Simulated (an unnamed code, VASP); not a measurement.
**One calculation of AlN, two programs**

Contents of INCAR:

```
PREC = Accurate
ENCUT = 520
EDIFF = 1E-6
ISMEAR = 0
SIGMA = 0.05
LREAL = F
LASPH = T
NELM = 60
ALGO = Normal
ISIF = 2
LWAVE = F
LCHARG = F
GGA = PS
NBANDS = 26
```

KPOINTS

```
Automatic mesh
0
Gamma
  8 8 8
```

POSCAR

```
AlN
1.0
   -3.1135599857      0.0000000000      0.0000000000
    0.0000000000      5.3928440876      0.0000000000
    1.5567799928     -2.6964220438     -4.9833504711
Al N
4 4
Direct
    1.0049000374      0.3277655947      0.9984946880
    0.5049000374      0.8277655947      0.9984946880
    0.2435946506      0.9207290933      0.4984946880
    0.7435946506      0.4207290933      0.4984946880
    0.8032004223      0.1311996364      0.6165008612
    0.3032004223      0.6311996364      0.6165008612
    0.0633004389      0.7353012248      0.1165008612
    0.5633004389      0.2353012248      0.1165008612
```

Input for the unnamed code:

```yaml
crystal:
  lattice:
    - [-3.1135599857, 0.0, 0.0]
    - [0.0, 5.3928440876, 0.0]
    - [1.5567799928, -2.6964220438, -4.9833504711]
  atoms:
    - { symbol: Al, position: [1.0049000374, 0.3277655947, 0.998494688] }
    - { symbol: Al, position: [0.5049000374, 0.8277655947, 0.998494688] }
    - { symbol: Al, position: [0.2435946506, 0.9207290933, 0.498494688] }
    - { symbol: Al, position: [0.7435946506, 0.4207290933, 0.498494688] }
    - { symbol: "N", position: [0.8032004223, 0.1311996364, 0.6165008612] }
    - { symbol: "N", position: [0.3032004223, 0.6311996364, 0.6165008612] }
    - { symbol: "N", position: [0.0633004389, 0.7353012248, 0.1165008612] }
    - { symbol: "N", position: [0.5633004389, 0.2353012248, 0.1165008612] }
basis:
  ecutwfc: 520.0
kpoints:
  mp_grid: { grid: [8, 8, 8] }
hamiltonian:
  xc: pbesol
  pseudopotentials: { kind: paw, paw: { folder: soft_1 } }
scf:
  occupations: { method: gaussian, width: 0.05 }
output:
  forces: true
  stress: true
  eigenvalues: true
```

Change from the starting cell: mode 4 frozen in at -0.018 Å and mode 15 at -0.056 Å (largest displacements).

Alike in both runs: task single point; functional PBEsol; k mesh 8 × 8 × 8; occupations gaussian, width 0.05 eV; no spin polarisation.

```csv
,VASP,unnamed code
version,VASP 6.6.1,unnamed code
potentials or method,"VASP PAW PBE potentials, release 64 (Al, N)","scalar-relativistic, plane waves, PAW"
plane-wave cutoff (eV),520,520
valence electrons in the cell,32,32
```

```csv
,VASP,unnamed code,unnamed code less VASP
gap on the k mesh at the Fermi level (eV),4.09,4.07,-0.016
least direct gap on the mesh (eV),4.09,4.07,-0.016
pressure (GPa),0.9,0.9,-0.03
"traceless stress, the component that is largest in VASP (GPa)",6.22,6.14,-0.086
rms of the force components (eV/Å),0.587,0.582,-0.0052
```

VASP's potentials were made for PBE, not for PBEsol, and the unnamed code warns of the same on its side. Atom by atom the forces differ by 0.005 eV/Å (rms over components). The functional is the same, so the differences come from potentials, cutoffs and numerics.

How long it took:

|  | unnamed code | VASP |
| --- | --- | --- |
| wall time | 15 s | not given |
| run on | 2 threads | 1 core |
| processor | Arm Neoverse V1 | Intel Xeon 6975P-C (Granite Rapids) |
| launch command | `dft run input.yaml --threads 2 --pin off --max-ram 4096MiB --backend cpu --events-out ev --progress --plain --runs-dir out` | `mpirun -np 1 vasp_std > vasp.out` |

Each time is that of a single run on a shared host, so it is rough. A time includes anything else that the run computed. The unnamed code was a development build.
